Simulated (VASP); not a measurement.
# WS2 (R3m) in VASP: a series of runs

The runs below take WS2 through single point, relaxation of cell and atoms, with PBE+U, RPBE, PBEsol.

Everything below comes from runs of VASP 6.6.1. Logs are shortened: lines on timing, memory, paths and dates and some standing lists are left out, and cuts for length are marked.

### Step 1. The cell of the first run

Symmetry: R3m, No. 160, trigonal system. Conventional cell: a = 3.158 Å, b = 3.158 Å, c = 18.490 Å, α = 90.00°, β = 90.00°, γ = 120.00°. Within 3.2 Å of W (site symmetry 3m) lie 6 S at 2.39 to 2.42 Å and 6 W at 3.16 Å. Within 3.2 Å of S (site symmetry 3m) lie 3 W at 2.42 Å and 7 S at 3.13 to 3.16 Å. S (site symmetry 3m) has 3 W at 2.39 Å and 7 S at 3.13 to 3.16 Å within 3.2 Å.

### Step 2. Single point, PBE+U

INCAR

```
SYSTEM = WS2
PREC = Accurate
ENCUT = 500
EDIFF = 1E-6
ISMEAR = 1
SIGMA = 0.025
LREAL = .FALSE.
LASPH = .TRUE.
NELM = 200
ALGO = Normal
ISIF = 2
LWAVE = .FALSE.
LCHARG = .FALSE.
LMAXMIX = 4
LDAU = .TRUE.
LDAUTYPE = 2
LDAUL = 2 -1
LDAUU = 2 0
LDAUJ = 0 0
LDAUPRINT = 1
GGA = PE
NBANDS = 20
GGA_COMPAT = .FALSE.
```

KPOINTS

```
regular mesh
0
G
  10 10 10
  0 0 0
```

POSCAR

```
WS2
1.0
    1.5790000000      0.9116360751      6.1633333333
   -1.5790000000      0.9116360751      6.1633333333
    0.0000000000     -1.8232721501      6.1633333333
W S
1 2
Direct
    0.0000000000      0.0000000000      0.0000000000
    0.4190000000      0.4190000000      0.4190000000
    0.2497000000      0.2497000000      0.2497000000
```

Potentials or basis: VASP PAW PBE potentials, release 64 (W_sv, S).

Command:

```bash
cat potpaw_PBE.64/W_sv/POTCAR potpaw_PBE.64/S/POTCAR > POTCAR
mpirun -np 1 vasp_std > vasp.out
```

OUTCAR:

```text
SYSTEM = WS2
   PREC = Accurate
   ENCUT = 500
   EDIFF = 1E-6
   ISMEAR = 1
   LREAL = .FALSE.
   LASPH = .TRUE.
   NELM = 200
   ISIF = 2
   GGA = PE

 ion  position               nearest neighbor table
   1  0.000  0.000  0.000-   3 2.39   3 2.39   3 2.39   2 2.42   2 2.42   2 2.42
   2  0.419  0.419  0.419-   1 2.42   1 2.42   1 2.42
   3  0.250  0.250  0.250-   1 2.39   1 2.39   1 2.39

  LATTYP: Found a trigonal (rhomboedric) cell.
 ALAT       =     6.4273633094
 COS(alpha) =     0.8792940837

  Lattice vectors:

 A1 = (   1.5790000000,   0.9116360751,   6.1633333333)
 A2 = (  -1.5790000000,   0.9116360751,   6.1633333333)
 A3 = (   0.0000000000,  -1.8232721501,   6.1633333333)

Analysis of symmetry for initial positions (statically):
=====================================================================
 Subroutine PRICEL returns:
 Original cell was already a primitive cell.

 Routine SETGRP: Setting up the symmetry group for a
 trigonal (rhombohedral) supercell.

 Subroutine GETGRP returns: Found  6 space group operations
 (whereof  6 operations were pure point group operations)
 out of a pool of 12 trial point group operations.

The static configuration has the point symmetry C_3v.

Analysis of symmetry for dynamics (positions and initial velocities):
=====================================================================
 Subroutine PRICEL returns:
 Original cell was already a primitive cell.

 Routine SETGRP: Setting up the symmetry group for a
 trigonal (rhombohedral) supercell.

 Subroutine GETGRP returns: Found  6 space group operations
 (whereof  6 operations were pure point group operations)
 out of a pool of 12 trial point group operations.

The dynamic configuration has the point symmetry C_3v.

 Subroutine INISYM returns: Found  6 space group operations
 (whereof  6 operations are pure point group operations),
 and found     1 'primitive' translations

[... 146 lines left out ...]
 -0.0000  0.0000  0.3632  0.0000  0.0000
  0.0022 -0.0000  0.0000  0.3270 -0.0000
  0.0000  0.0022  0.0000 -0.0000  0.3398

spin component  2

  0.3398 -0.0000 -0.0000  0.0022  0.0000
 -0.0000  0.3270  0.0000 -0.0000  0.0022
 -0.0000  0.0000  0.3632  0.0000  0.0000
  0.0022 -0.0000  0.0000  0.3270 -0.0000
  0.0000  0.0022  0.0000 -0.0000  0.3398

 occupancies and eigenvectors

  o =  0.3267  v =  0.1625  0.0000  0.0000 -0.9867 -0.0000  0.0000  0.0000  0.0000  0.0000  0.0000      0.0000  0.0000  0.0000  0.0000  0.0000  0.0000  0.0000  0.0000  0.0000  0.0000
  o =  0.3267  v =  0.0000  0.0000  0.0000  0.0000  0.0000  0.1625  0.0000  0.0000 -0.9867 -0.0000      0.0000  0.0000  0.0000  0.0000  0.0000  0.0000  0.0000  0.0000  0.0000  0.0000
  o =  0.3267  v =  0.0000  0.9867 -0.0000  0.0000 -0.1625  0.0000  0.0000  0.0000  0.0000  0.0000      0.0000  0.0000  0.0000  0.0000  0.0000  0.0000  0.0000  0.0000  0.0000  0.0000
  o =  0.3267  v =  0.0000  0.0000  0.0000  0.0000  0.0000  0.0000  0.9867 -0.0000  0.0000 -0.1625      0.0000  0.0000  0.0000  0.0000  0.0000  0.0000  0.0000  0.0000  0.0000  0.0000
  o =  0.3402  v =  0.0000  0.0000  0.0000  0.0000  0.0000  0.0000 -0.1625  0.0000  0.0000 -0.9867      0.0000  0.0000  0.0000  0.0000  0.0000  0.0000  0.0000  0.0000  0.0000  0.0000
  o =  0.3402  v =  0.0000 -0.1625  0.0000  0.0000 -0.9867  0.0000  0.0000  0.0000  0.0000  0.0000      0.0000  0.0000  0.0000  0.0000  0.0000  0.0000  0.0000  0.0000  0.0000  0.0000
  o =  0.3402  v = -0.9867  0.0000  0.0000 -0.1625 -0.0000  0.0000  0.0000  0.0000  0.0000  0.0000      0.0000  0.0000  0.0000  0.0000  0.0000  0.0000  0.0000  0.0000  0.0000  0.0000
  o =  0.3402  v =  0.0000  0.0000  0.0000  0.0000  0.0000 -0.9867  0.0000  0.0000 -0.1625 -0.0000      0.0000  0.0000  0.0000  0.0000  0.0000  0.0000  0.0000  0.0000  0.0000  0.0000
  o =  0.3632  v =  0.0000  0.0000  1.0000  0.0000  0.0000  0.0000  0.0000  0.0000  0.0000  0.0000      0.0000  0.0000  0.0000  0.0000  0.0000  0.0000  0.0000  0.0000  0.0000  0.0000
  o =  0.3632  v =  0.0000  0.0000  0.0000  0.0000  0.0000  0.0000  0.0000  1.0000  0.0000  0.0000      0.0000  0.0000  0.0000  0.0000  0.0000  0.0000  0.0000  0.0000  0.0000  0.0000

 number of electron      26.0000001 magnetization

 Free energy of the ion-electron system (eV)
  ---------------------------------------------------
  ext. energy  EPLUGINS =         0.00000000
  ---------------------------------------------------
  free energy    TOTEN  =       -21.35718761 eV

  energy without entropy =      -21.35718910  energy(sigma->0) =      -21.35718811

 E-fermi :   7.5927     XC(G=0): -10.9465

 val. band max:        7.5717055652   @ k =   0.5000   0.5000   0.5000
 cond. band min:       8.6548414486   @ k =  -0.2000   0.2000   0.0000
 fundamental gap:      1.0831358834
 Fermi energy:         7.5927136362

 k-point     1 :       0.0000    0.0000    0.0000
  band No.  band energies     occupation
      1     -67.3666      2.00000
      2     -31.6046      2.00000
      3     -31.4389      2.00000
      4     -31.4389      2.00000
      5      -8.1517      2.00000
      6      -6.1451      2.00000
[... 541 lines left out ...]
     19      14.8848      0.00000
     20      16.0515      0.00000

 [... further k-points ...]

------------------------ aborting loop because EDIFF is reached ----------------------------------------

  FORCE on cell =-STRESS in cart. coord.  units (eV):
  Direction    XX          YY          ZZ          XY          YZ          ZX
  --------------------------------------------------------------------------------------
  -------------------------------------------------------------------------------------
  Total        1.9793435      1.9793435      2.2116330      0.0000000      0.0000000      0.0000000
  in kB       59.5746091     59.5746091     66.5660979      0.0000000      0.0000000      0.0000000
  external PRESSURE =      61.9051054 kB  Pullay stress =       0.0000000 kB

 VOLUME and BASIS-vectors are now :
 -----------------------------------------------------------------------------
  energy-cutoff  :      500.00
  volume of cell :       53.23
      direct lattice vectors                 reciprocal lattice vectors
     1.579000000  0.911636075  6.163333333     0.316656111  0.182821491  0.054083288
    -1.579000000  0.911636075  6.163333333    -0.316656111  0.182821491  0.054083288
     0.000000000 -1.823272150  6.163333333     0.000000000 -0.365642982  0.054083288

 POSITION                                       TOTAL-FORCE (eV/Angst)
 -----------------------------------------------------------------------------------
      0.00000      0.00000      0.00000         0.000000      0.000000      0.622158
      0.00000      0.00000      7.74731         0.000000      0.000000      0.078437
      0.00000      0.00000      4.61695         0.000000     -0.000000     -0.700595
 -----------------------------------------------------------------------------------
    total drift:                               -0.000000      0.000000      0.000027

  FREE ENERGIE OF THE ION-ELECTRON SYSTEM (eV)
  ---------------------------------------------------
  free  energy   TOTEN  =       -21.3571876128 eV

  energy  without entropy=      -21.3571891005  energy(sigma->0) =      -21.35718811
```

OSZICAR:

```text
N       E                     dE             d eps       ncg     rms          rms(c)
DAV:   1     0.197982049091E+03    0.19798E+03   -0.12707E+04  4640   0.126E+03
DAV:   2    -0.126074128363E+02   -0.21059E+03   -0.20384E+03  5432   0.337E+02
DAV:   3    -0.227057710292E+02   -0.10098E+02   -0.99844E+01  5788   0.699E+01
DAV:   4    -0.228580655070E+02   -0.15229E+00   -0.15213E+00  5620   0.917E+00
DAV:   5    -0.228606352551E+02   -0.25697E-02   -0.25697E-02  5900   0.125E+00    0.271E+01
DAV:   6    -0.215334766696E+02    0.13272E+01   -0.67237E+00  5128   0.179E+01    0.111E+01
DAV:   7    -0.213959828107E+02    0.13749E+00   -0.12262E+00  4844   0.637E+00    0.554E+00
DAV:   8    -0.213585248056E+02    0.37458E-01   -0.22290E-01  5416   0.320E+00    0.134E+00
DAV:   9    -0.213574137414E+02    0.11111E-02   -0.93261E-03  5868   0.699E-01    0.543E-01
DAV:  10    -0.213571881052E+02    0.22564E-03   -0.38150E-03  5440   0.429E-01    0.890E-02
DAV:  11    -0.213571683365E+02    0.19769E-04   -0.45560E-04  5200   0.141E-01    0.491E-02
DAV:  12    -0.213571817588E+02   -0.13422E-04   -0.49657E-05  5376   0.545E-02    0.998E-03
DAV:  13    -0.213571874715E+02   -0.57127E-05   -0.11902E-05  5356   0.247E-02    0.690E-03
DAV:  14    -0.213571876128E+02   -0.14137E-06   -0.13778E-06  4244   0.739E-03
   1 F= -.21357188E+02 E0= -.21357188E+02  d E =0.148767E-05
```

stdout:

```text
POSCAR found type information on POSCAR W S
 POSCAR found :  2 types and       3 ions
 scaLAPACK will be used
 LDA part: xc-table for (Slater+PW92), standard interpolation
 POSCAR, INCAR and KPOINTS ok, starting setup
 FFT: planning ... GRIDC
 FFT: planning ... GRID_SOFT
 FFT: planning ... GRID
 WAVECAR not read
 entering main loop
```

It took 4.5 min on 1 thread of Intel Xeon Platinum 8488C (Sapphire Rapids), shared host; peak memory 0.37 GiB.

Results:

```yaml
Free_energy: -21.3572 eV
Pressure: 6.2 GPa
Largest_force: 0.701 eV/Å
Band_gap_on_the_k_mesh: 1.08 eV (least direct gap 2.22 eV)
```

Forces on the atoms (eV/Å):
```
W    0.000  0.000  0.622
S    0.000  0.000  0.078
S    0.000  0.000 -0.701
```

Eigenvalues of the final occupation matrices:
```tsv
site	spin	trace	eigenvalues
site 1 d	1	1.70	0.33 0.33 0.34 0.34 0.36
site 1 d	2	1.70	0.33 0.33 0.34 0.34 0.36
```

Caveat: the cell stands under pressure; spin-orbit coupling is left out, which moves the levels of the heavy elements.

### Step 3. Single point, RPBE

INCAR

```
PREC = Accurate
ENCUT = 520
EDIFF = 1E-6
ISMEAR = -1
SIGMA = 0.05
LREAL = F
LASPH = T
NELM = 100
ALGO = Normal
ISIF = 2
LWAVE = F
LCHARG = F
GGA = RP
NBANDS = 20
```

KPOINTS

```
Automatic mesh
0
Gamma
  10 10 10
```

POSCAR

```
WS2
1.0
    1.5790000000      0.9116360751      6.1633333333
   -1.5790000000      0.9116360751      6.1633333333
    0.0000000000     -1.8232721501      6.1633333333
W S
1 2
Direct
    0.0000000000      0.0000000000      0.0000000000
    0.5810000000      0.5810000000      0.5810000000
    0.7503000000      0.7503000000      0.7503000000
```

Potentials or basis: VASP PAW PBE potentials, release 64 (W_sv, S).

Command:

```bash
cat potpaw_PBE.64/W_sv/POTCAR potpaw_PBE.64/S/POTCAR > POTCAR
mpirun -np 1 vasp_std > vasp.out
```

Wall time 2.5 min (1 thread of Intel Xeon 6975P-C (Granite Rapids), shared host); peak memory 0.37 GiB.

It converged, with:

```yaml
Free_energy: -22.3150 eV
Pressure: 7.2 GPa
Largest_force: 0.617 eV/Å
Band_gap_on_the_k_mesh: 1.13 eV (least direct gap 2.24 eV)
```

Forces on the atoms (eV/Å):
```
W    0.000  0.000 -0.617
S    0.000  0.000  0.038
S    0.000  0.000  0.579
```

Stress tensor (GPa, compression positive):
```
7.01 0.00 0.00
0.00 7.01 0.00
0.00 0.00 7.66
```

Levels at points of the mesh, in eV from the valence-band top:
| k point | band 11 | band 12 | band 13 | band 14 | band 15 | band 16 |
| --- | --- | --- | --- | --- | --- | --- |
| (0.00, 0.00, 0.00) | -2.28 | -1.59 | -1.16 | 2.20 | 2.20 | 2.54 |
| (0.50, 0.00, 0.00) | -2.60 | -1.83 | -1.71 | 2.34 | 2.66 | 3.69 |
| (0.50, 0.50, 0.00) | -3.18 | -2.02 | -1.55 | 2.29 | 2.77 | 3.29 |
| (0.50, 0.50, 0.50) | -2.25 | -2.25 | 0.00 | 2.31 | 2.31 | 2.39 |

Caveat: the cell stands under pressure; the PAW data sets were made with another functional, which shifts forces and pressure a little; spin-orbit coupling is left out, which moves the levels of the heavy elements. Expect the measured gap to be larger: semilocal functionals such as RPBE lack the derivative discontinuity.

### Step 4. Single point, RPBE

This run uses another cell than the first one, of 24.03 Å³/atom.

INCAR

```
SYSTEM = WS2
PREC = Accurate
ENCUT = 520
EDIFF = 1E-6
ISMEAR = -1
SIGMA = 0.05
LREAL = .FALSE.
LASPH = .TRUE.
NELM = 60
ALGO = Normal
ISIF = 2
LWAVE = .FALSE.
LCHARG = .FALSE.
GGA = RP
NBANDS = 20
```

KPOINTS

```
Automatic mesh
0
G
  10 10 10
  0 0 0
```

POSCAR

```
WS2
1.0
    1.6051888879      0.9267562366      8.0761407281
   -1.6051888879      0.9267562366      8.0761407281
    0.0000000000     -1.8535124731      8.0761407281
W S
1 2
Direct
   -0.0006776435     -0.0006776435     -0.0006776435
    0.6010802025      0.6010802025      0.6010802025
    0.7308974410      0.7308974410      0.7308974410
```

Command:

```bash
cat potpaw_PBE.64/W_sv/POTCAR potpaw_PBE.64/S/POTCAR > POTCAR
mpirun -np 1 vasp_std > vasp.out
```

Run time: 7.7 min. Hardware: 1 thread of Intel Xeon 6975P-C (Granite Rapids), shared host; peak memory 0.59 GiB.

It converged, with:

```
Free energy            : -22.5067 eV
Pressure               : -0.1 GPa
Largest force          : 0.009 eV/Å
Band gap on the k mesh : 1.83 eV (least direct gap 2.08 eV)
```

Forces in eV/Å, atoms in the order of the input:
```
W    0.000  0.000  0.000
S    0.000  0.000  0.009
S    0.000  0.000 -0.009
```

Levels at points of the mesh, in eV from the valence-band top:
| k point | band 11 | band 12 | band 13 | band 14 | band 15 | band 16 |
| --- | --- | --- | --- | --- | --- | --- |
| (0.00, 0.00, 0.00) | -1.75 | -1.75 | -0.21 | 2.69 | 2.69 | 2.84 |
| (0.50, 0.00, 0.00) | -2.21 | -1.44 | -1.03 | 2.64 | 3.09 | 3.95 |
| (0.50, 0.50, 0.00) | -2.25 | -1.44 | -1.02 | 2.64 | 3.10 | 3.88 |
| (0.50, 0.50, 0.50) | -1.75 | -1.75 | 0.00 | 2.69 | 2.69 | 2.84 |

Caveat: the PAW data sets were made with another functional, which shifts forces and pressure a little; spin-orbit coupling is left out, which moves the levels of the heavy elements. As with any semilocal functional, this RPBE gap is likely too small.

[end of part 1 of 3]
